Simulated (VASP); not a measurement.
# Al (Fm-3m) in VASP: a series of runs

Runs on Al. Level: PBE. Tasks: single point.

All numbers are computed with VASP 6.6.1; they aren't measurements. Logs are shortened: lines on timing, memory, paths and dates and some standing lists are left out, and cuts for length are marked.

### 1 The cell of the first run

Symmetry: Fm-3m, No. 225, cubic system. The conventional cell has a = 4.001 Å, b = 4.001 Å, c = 4.001 Å, α = 90.00°, β = 90.00°, γ = 90.00°. Al (site symmetry m-3m) has 12 Al at 2.83 Å within 3.7 Å.

### 2 Single point, PBE (16.01 Å³/atom)

INCAR

```
SYSTEM = Al
PREC = Accurate
ENCUT = 500
EDIFF = 1E-6
ISMEAR = 0
SIGMA = 0.1
LREAL = .FALSE.
LASPH = .TRUE.
NELM = 120
ALGO = Normal
ISIF = 2
LWAVE = .FALSE.
LCHARG = .FALSE.
GGA = PE
NBANDS = 8
GGA_COMPAT = .FALSE.
```

KPOINTS

```
regular mesh
0
G
  18 18 18
  0 0 0
```

POSCAR

```
Al
1.0
    0.0000000000      2.0004497868      2.0004497868
    2.0004497868      0.0000000000      2.0004497868
    2.0004497868      2.0004497868      0.0000000000
Al
1
Direct
    0.0000000000      0.0000000000      0.0000000000
```

Potentials or basis: VASP PAW PBE potentials, release 64 (Al).

Run with:

```bash
> cat potpaw_PBE.64/Al/POTCAR > POTCAR
> mpirun -np 1 vasp_std > vasp.out
```

OUTCAR:

```text
SYSTEM = Al
   PREC = Accurate
   ENCUT = 500
   EDIFF = 1E-6
   ISMEAR = 0
   LREAL = .FALSE.
   LASPH = .TRUE.
   NELM = 120
   ISIF = 2
   GGA = PE

 ion  position               nearest neighbor table
   1  0.000  0.000  0.000-

  LATTYP: Found a face centered cubic cell.
 ALAT       =     4.0008995736

  Lattice vectors:

 A1 = (   0.0000000000,   2.0004497868,   2.0004497868)
 A2 = (   2.0004497868,   0.0000000000,   2.0004497868)
 A3 = (   2.0004497868,   2.0004497868,   0.0000000000)

Analysis of symmetry for initial positions (statically):
=====================================================================
 Subroutine PRICEL returns:
 Original cell was already a primitive cell.

 Routine SETGRP: Setting up the symmetry group for a
 face centered cubic supercell.

 Subroutine GETGRP returns: Found 48 space group operations
 (whereof 48 operations were pure point group operations)
 out of a pool of 48 trial point group operations.

The static configuration has the point symmetry O_h .

Analysis of symmetry for dynamics (positions and initial velocities):
=====================================================================
 Subroutine PRICEL returns:
 Original cell was already a primitive cell.

 Routine SETGRP: Setting up the symmetry group for a
 face centered cubic supercell.

 Subroutine GETGRP returns: Found 48 space group operations
 (whereof 48 operations were pure point group operations)
 out of a pool of 48 trial point group operations.

The dynamic configuration has the point symmetry O_h .

 Subroutine INISYM returns: Found 48 space group operations
 (whereof 48 operations are pure point group operations),
 and found     1 'primitive' translations

----------------------------------------------------------------------------------------

                                     Primitive cell

  volume of cell :      16.0108

  direct lattice vectors                    reciprocal lattice vectors
     0.000000000  2.000449787  2.000449787    -0.249943789  0.249943789  0.249943789
     2.000449787  0.000000000  2.000449787     0.249943789 -0.249943789  0.249943789
     2.000449787  2.000449787  0.000000000     0.249943789  0.249943789 -0.249943789

  length of vectors
     2.829063219  2.829063219  2.829063219     0.432915342  0.432915342  0.432915342

  position of ions in fractional coordinates (direct lattice)
     0.000000000  0.000000000  0.000000000

  ion indices of the primitive-cell ions
   primitive index   ion index
                 1           1

----------------------------------------------------------------------------------------

 KPOINTS: regular mesh

Automatic generation of k-mesh.
 Grid dimensions read from file:
 generate k-points for:   18   18   18

 Generating k-lattice:

  Cartesian coordinates                     Fractional coordinates (reciprocal lattice)
    -0.013885766  0.013885766  0.013885766     0.055555556  0.000000000  0.000000000
     0.013885766 -0.013885766  0.013885766     0.000000000  0.055555556  0.000000000
     0.013885766  0.013885766 -0.013885766     0.000000000  0.000000000  0.055555556

  Length of vectors
     0.024050852  0.024050852  0.024050852

  Shift w.r.t. Gamma in fractional coordinates (k-lattice)
     0.000000000  0.000000000  0.000000000

 Subroutine IBZKPT returns following result:
 ===========================================

 Found    195 irreducible k-points:

 Following reciprocal coordinates:
            Coordinates               Weight
  0.000000  0.000000  0.000000      1.000000
  0.055556  0.000000  0.000000      8.000000
  0.111111  0.000000  0.000000      8.000000
  0.166667  0.000000  0.000000      8.000000
  0.222222  0.000000  0.000000      8.000000
  0.277778  0.000000  0.000000      8.000000
[... 16 lines left out ...]
 -0.277778  0.055556  0.000000     24.000000
 -0.222222  0.055556  0.000000     24.000000
 [... further k-points ...]
   k-points           NKPTS =    195   k-points in BZ     NKDIM =    195   number of bands    NBANDS=      8
   number of dos      NEDOS =    301   number of ions     NIONS =      1
   total plane-waves  NPLWV =  13824
   dimension x,y,z NGX =    24 NGY =   24 NGZ =   24
   dimension x,y,z NGXF=    48 NGYF=   48 NGZF=   48
   ions per type =               1
   NGX,Y,Z   is equivalent  to a cutoff of  14.10, 14.10, 14.10 a.u.
   NGXF,Y,Z  is equivalent  to a cutoff of  28.21, 28.21, 28.21 a.u.
 SYSTEM =  Al
   PREC   = accura    normal or accurate (medium, high low for compatibility)
   ISTART =      0    job   : 0-new  1-cont  2-samecut
   ICHARG =      2    charge: 1-file 2-atom 10-const
   ISPIN  =      1    spin polarized calculation?
   LNONCOLLINEAR =      F non collinear calculations
   LSORBIT =      F    spin-orbit coupling
   LASPH  =      T    aspherical Exc in radial PAW
   ENCUT  =  500.0 eV  36.75 Ry    6.06 a.u.   5.16  5.16  5.16*2*pi/ulx,y,z
   NELM   =    120;   NELMIN=  2; NELMDL= -5     # of ELM steps
   EDIFF  = 0.1E-05   stopping-criterion for ELM
   LREAL  =      F    real-space projection
   EDIFFG = 0.1E-04   stopping-criterion for IOM
   NSW    =      0    number of steps for IOM
   IBRION =     -1    ionic relax: 0-MD 1-quasi-New 2-CG
   NFREE  =      0    steps in history (QN), initial steepest desc. (CG)
   ISIF   =      2    stress and relaxation
   ISYM   =      2    0-nonsym 1-usesym 2-fastsym
   POTIM  = 0.5000    time-step for ionic-motion
   TEBEG  =    0.0;   TEEND  =   0.0 temperature during run
   PSTRESS=    0.0 pullay stress
   NELECT =       3.0000    total number of electrons
   NUPDOWN=      -1.0000    fix difference up-down
   EMIN   =  10.00;   EMAX   =-10.00  energy-range for DOS
   EFERMI =   0.00;   METHOD = LEGACY
   ISMEAR =     0;   SIGMA  =   0.10  broadening in eV -4-tet -1-fermi 0-gaus
   EFERMI_NEDOS =   21; number of points for ismear=-14 and -15
   IALGO  =     38    algorithm
   IMIX   =      4    mixing-type and parameters
     AMIX     =   0.40;   BMIX     =  1.00
     AMIX_MAG =   1.60;   BMIX_MAG =  1.00
  volume/ion in A,a.u.               =      16.01       108.05
  Fermi-wavevector in a.u.,A,eV,Ry     =   0.936794  1.770285 11.940250  0.877584
  Thomas-Fermi vector in A             =   2.063840
   LORBIT       =      0    0 simple, 1 ext, 2 COOP (PROOUT), +10 PAW based schemes
   GGA     = PE    functional components
   LHFCALC =     F    Hartree Fock is set to
   AEXX    =    0.0000 exact exchange contribution
   IVDW    =     0    specifies the selected vdW correction
   LEPSILON=     F    determine dielectric tensor
   LRPA    =     F    only Hartree local field effects (RPA)
 non-spin polarized calculation
 Gauss-broadening in eV      SIGMA  =   0.10
  energy-cutoff  :      500.00
  volume of cell :       16.01
 maximum number of plane-waves:       419
 NGX is ok and might be reduce to    24

 number of electron       3.0000000 magnetization

 Free energy of the ion-electron system (eV)
  ---------------------------------------------------
  ext. energy  EPLUGINS =         0.00000000
  ---------------------------------------------------
  free energy    TOTEN  =        -3.74095953 eV

  energy without entropy =       -3.73796963  energy(sigma->0) =       -3.73946458

 E-fermi :   8.3120     XC(G=0): -10.3059

 val. band max:        8.2915035820   @ k =   0.5000   0.4444   0.0556
 cond. band min:       8.3161699292   @ k =  -0.4444   0.3333   0.1111
 fundamental gap:      0.0246663472
 Fermi energy:         8.3120150301

 k-point     1 :       0.0000    0.0000    0.0000
  band No.  band energies     occupation
      1      -3.0263      2.00000
      2      21.1054      0.00000
      3      21.1054      0.00000
      4      21.1054      0.00000
      5      22.8281      0.00000
      6      22.8281      0.00000
      7      22.8281      0.00000
      8      25.0036      0.00000

 k-point     2 :       0.0556    0.0000    0.0000
  band No.  band energies     occupation
      1      -2.9407      2.00000
      2      19.6036      0.00000
      3      20.8199      0.00000
      4      20.8199      0.00000
      5      23.2486      0.00000
      6      23.2486      0.00000
      7      23.3534      0.00000
      8      25.9190      0.00000

 k-point     3 :       0.1111    0.0000    0.0000
  band No.  band energies     occupation
      1      -2.6842      2.00000
      2      17.3503      0.00000
      3      20.3259      0.00000
      4      20.3259      0.00000
      5      23.3855      0.00000
      6      24.1205      0.00000
      7      24.1205      0.00000
      8      26.5254      0.00000

 k-point     4 :       0.1667    0.0000    0.0000
  band No.  band energies     occupation
      1      -2.2577      2.00000
      2      15.0761      0.00000
      3      19.8855      0.00000
      4      19.8855      0.00000
      5      23.2064      0.00000
      6      24.7273      0.00000
      7      24.7273      0.00000
      8      25.8660      0.00000

 k-point     5 :       0.2222    0.0000    0.0000
  band No.  band energies     occupation
      1      -1.6630      2.00000
      2      12.8781      0.00000
      3      19.5594      0.00000
      4      19.5594      0.00000
      5      23.0243      0.00000
      6      23.8861      0.00000
      7      23.8861      0.00000
      8      26.8692      0.00000

 k-point     6 :       0.2778    0.0000    0.0000
  band No.  band energies     occupation
      1      -0.9020      2.00000
      2      10.7887      0.00000
      3      19.3645      0.00000
      4      19.3645      0.00000
      5      22.8669      0.00000
      6      22.8669      0.00000
      7      22.9172      0.00000
      8      26.9394      0.00000

 k-point     7 :       0.3333    0.0000    0.0000
  band No.  band energies     occupation
      1       0.0224      2.00000
      2       8.8236      0.00000
      3      19.3069      0.00000
      4      19.3069      0.00000
      5      21.9452      0.00000
      6      21.9452      0.00000
      7      22.9246      0.00000
      8      25.9930      0.00000

 k-point     8 :       0.3889    0.0000    0.0000
  band No.  band energies     occupation
      1       1.1070      2.00000
      2       6.9928      2.00000
      3      19.3894      0.00000
      4      19.3894      0.00000
      5      21.1535      0.00000
      6      21.1535      0.00000
      7      23.0664      0.00000
      8      25.1487      0.00000

 k-point     9 :       0.4444    0.0000    0.0000
  band No.  band energies     occupation
      1       2.3465      2.00000
      2       5.3045      2.00000
      3      19.6123      0.00000
      4      19.6123      0.00000
      5      20.5023      0.00000
      6      20.5023      0.00000
      7      23.3456      0.00000
      8      24.4364      0.00000

 k-point    10 :       0.5000    0.0000    0.0000
  band No.  band energies     occupation
      1       3.6040      2.00000
      2       3.8972      2.00000
      3      19.9186      0.00000
      4      19.9186      0.00000
      5      20.0528      0.00000
      6      20.0528      0.00000
      7      23.6415      0.00000
      8      23.9943      0.00000
[... 78 lines left out ...]
 k-point    18 :       0.4444    0.0556    0.0000
  band No.  band energies     occupation
      1       1.9899      2.00000
      2       5.9216      2.00000
      3      18.4136      0.00000
      4      18.9936      0.00000
      5      19.8660      0.00000
      6      21.9411      0.00000
      7      24.2270      0.00000
      8      25.2431      0.00000

 k-point    19 :       0.5000    0.0556    0.0000
  band No.  band energies     occupation
      1       3.3187      2.00000
      2       4.3437      2.00000
      3      18.4335      0.00000
      4      18.7341      0.00000
      5      20.1918      0.00000
      6      21.3846      0.00000
      7      24.5890      0.00000
      8      24.6391      0.00000

 k-point    20 :      -0.4444    0.0556    0.0000
  band No.  band energies     occupation
      1       2.8642      2.00000
      2       4.8479      2.00000
      3      18.0129      0.00000
      4      19.1995      0.00000
      5      20.6692      0.00000
      6      20.9685      0.00000
      7      24.1410      0.00000
      8      25.1242      0.00000

 k-point    21 :      -0.3889    0.0556    0.0000
  band No.  band energies     occupation
      1       1.5768      2.00000
      2       6.4837      2.00000
      3      17.7379      0.00000
      4      19.8097      0.00000
      5      20.6934      0.00000
      6      21.2906      0.00000
      7      23.8045      0.00000
      8      25.7755      0.00000

 k-point    22 :      -0.3333    0.0556    0.0000
  band No.  band energies     occupation
      1       0.4405      2.00000
      2       8.2658      1.48679
      3      17.6095      0.00000
      4      20.5577      0.00000
      5      20.5639      0.00000
      6      22.0489      0.00000
      7      23.6135      0.00000
      8      26.5391      0.00000

 k-point    23 :      -0.2778    0.0556    0.0000
  band No.  band energies     occupation
      1      -0.5371      2.00000
      2      10.1834      0.00000
      3      17.6278      0.00000
      4      20.5608      0.00000
      5      21.4557      0.00000
      6      22.9242      0.00000
      7      23.5713      0.00000
      8      27.3450      0.00000

 k-point    24 :      -0.2222    0.0556    0.0000
  band No.  band energies     occupation
      1      -1.3525      2.00000
      2      12.2262      0.00000
      3      17.7923      0.00000
      4      20.6947      0.00000
      5      22.4722      0.00000
      6      23.5469      0.00000
      7      24.0101      0.00000
      8      26.2388      0.00000

 [... further k-points ...]

------------------------ aborting loop because EDIFF is reached ----------------------------------------

  FORCE on cell =-STRESS in cart. coord.  units (eV):
  Direction    XX          YY          ZZ          XY          YZ          ZX
  --------------------------------------------------------------------------------------
  -------------------------------------------------------------------------------------
  Total        0.2417453      0.2417453      0.2417453      0.0000000     -0.0000000      0.0000000
  in kB       24.1911048     24.1911048     24.1911048      0.0000000     -0.0000000      0.0000000
  external PRESSURE =      24.1911048 kB  Pullay stress =       0.0000000 kB

 VOLUME and BASIS-vectors are now :
 -----------------------------------------------------------------------------
  energy-cutoff  :      500.00
  volume of cell :       16.01
      direct lattice vectors                 reciprocal lattice vectors
     0.000000000  2.000449787  2.000449787    -0.249943789  0.249943789  0.249943789
     2.000449787  0.000000000  2.000449787     0.249943789 -0.249943789  0.249943789
     2.000449787  2.000449787  0.000000000     0.249943789  0.249943789 -0.249943789

 POSITION                                       TOTAL-FORCE (eV/Angst)
 -----------------------------------------------------------------------------------
      0.00000      0.00000      0.00000         0.000000      0.000000      0.000000
 -----------------------------------------------------------------------------------
    total drift:                               -0.000000      0.000000      0.000000

  FREE ENERGIE OF THE ION-ELECTRON SYSTEM (eV)
  ---------------------------------------------------
  free  energy   TOTEN  =        -3.7409595336 eV

  energy  without entropy=       -3.7379696262  energy(sigma->0) =       -3.73946458
```

Run time: 17 s. Hardware: 1 thread of Intel Xeon (Emerald Rapids), shared host; peak memory 0.14 GiB.

Results:

```yaml
Free_energy: -3.7410 eV
Pressure: 2.4 GPa
Band_gap_on_the_k_mesh: zero (an odd number of electrons rules out a gap without spin polarisation)
```

### 3 Single point, PBE (15.02 Å³/atom)

This run uses another cell than the first one, of 15.02 Å³/atom.

INCAR

```
SYSTEM = Al
PREC     = Accurate       ! precision mode
ENCUT    = 500            ! plane-wave cutoff, eV
EDIFF    = 1E-6           ! SCF threshold, eV
ISMEAR   = 0              ! smearing method
SIGMA    = 0.1            ! smearing width, eV
LREAL    = .FALSE.        ! projectors in reciprocal space
LASPH    = .TRUE.         ! aspherical terms in the spheres
NELM     = 120            ! most SCF steps
ALGO     = Normal         ! electronic algorithm
ISIF     = 2              ! what is computed and relaxed
LWAVE    = .FALSE.        ! write WAVECAR
LCHARG   = .FALSE.        ! write CHGCAR
GGA      = PE             ! functional
NBANDS   = 8              ! bands
GGA_COMPAT= .FALSE.
```

KPOINTS is that of step 2.

POSCAR

```
Al
1.0
    0.0000000000      1.9583224711      1.9583224711
    1.9583224711      0.0000000000      1.9583224711
    1.9583224711      1.9583224711      0.0000000000
Al
1
Direct
    0.0000000000      0.0000000000      0.0000000000
```

Potentials or basis: VASP PAW PBE potentials, release 64 (Al).

Run with:

```bash
> cat potpaw_PBE.64/Al/POTCAR > POTCAR
> mpirun -np 1 vasp_std > vasp.out
```

Run time: 11 s. Hardware: 1 thread of Intel Xeon 8481C, shared host; peak memory 0.13 GiB.

The run converged. Its results:

* Free energy: -3.7072 eV
* Pressure: 8.9 GPa
* Band gap on the k mesh: zero (an odd number of electrons rules out a gap without spin polarisation)

Levels at points of the mesh, in eV from the Fermi level:
```tsv
k point	band 1	band 2	band 3	band 4	band 5
(0.00, 0.00, 0.00)	-11.80	13.16	13.16	13.16	15.39
(0.50, 0.00, 0.00)	-4.97	-4.51	11.91	11.91	12.46
(0.50, 0.50, 0.00)	-3.15	-1.63	5.28	6.06	6.06
```

Caveat: the cell stands under pressure.

### 4 Single point, PBE (17.50 Å³/atom)

This run uses another cell than the first one, of 17.50 Å³/atom.

INCAR

```
PREC = Accurate
ENCUT = 500
EDIFF = 1E-6
ISMEAR = 0
SIGMA = 0.1
LREAL = False
LASPH = True
NELM = 120
ALGO = Normal
ISIF = 2
LWAVE = False
LCHARG = False
GGA = PE
NBANDS = 8
GGA_COMPAT = False
```

KPOINTS

```
Automatic mesh
0
Gamma
  18 18 18
```

POSCAR

```
Al
1.0
    0.0000000000      2.0604987954      2.0604987954
    2.0604987954      0.0000000000      2.0604987954
    2.0604987954      2.0604987954      0.0000000000
Al
1
Direct
    0.0000000000      0.0000000000      0.0000000000
```

Run with:

```bash
> cat potpaw_PBE.64/Al/POTCAR > POTCAR
> mpirun -np 1 vasp_std > vasp.out
```

Run time: 13 s. Hardware: 1 thread of Intel Xeon (Emerald Rapids), shared host; peak memory 0.14 GiB.

It converged, with:

```yaml
Free_energy: -3.7314 eV
Pressure: -4.0 GPa
Band_gap_on_the_k_mesh: zero (an odd number of electrons rules out a gap without spin polarisation)
```

Levels at points of the mesh, in eV from the Fermi level:
```
           k point  band 1  band 2  band 3  band 4  band 5  band 6
(0.00, 0.00, 0.00)  -10.73   12.31   12.31   12.31   13.37   13.37
(0.50, 0.00, 0.00)   -4.35   -4.29   10.81   10.81   11.20   11.20
(0.50, 0.50, 0.00)   -2.77   -1.59    5.25    5.34    5.34    8.55
```

Caveat: the cell stands under tension.

### 5 Summary

| cell | gap on the mesh (eV) | pressure (GPa) |
| --- | --- | --- |
| a = 2.829 Å, angles 60.0°, 1 atom | none | 2.4 |
| a = 2.769 Å, angles 60.0°, 1 atom | none | 8.9 |
| a = 2.914 Å, angles 60.0°, 1 atom | none | -4.0 |

Alike in all rows: task single point; level PBE; potentials or basis VASP PAW PBE potentials, release 64 (Al); no spin polarisation; k mesh 18 × 18 × 18; cutoff (eV) 500; smearing gaussian 0.1 eV.

Caveats: the cell stands under pressure (at least some runs); the cell stands under tension (at least some runs).

Total energies depend on the potentials used, so only differences within one code and one set of settings carry meaning.

The gap in the log of VASP goes by the Fermi energy; the results here count the filled bands.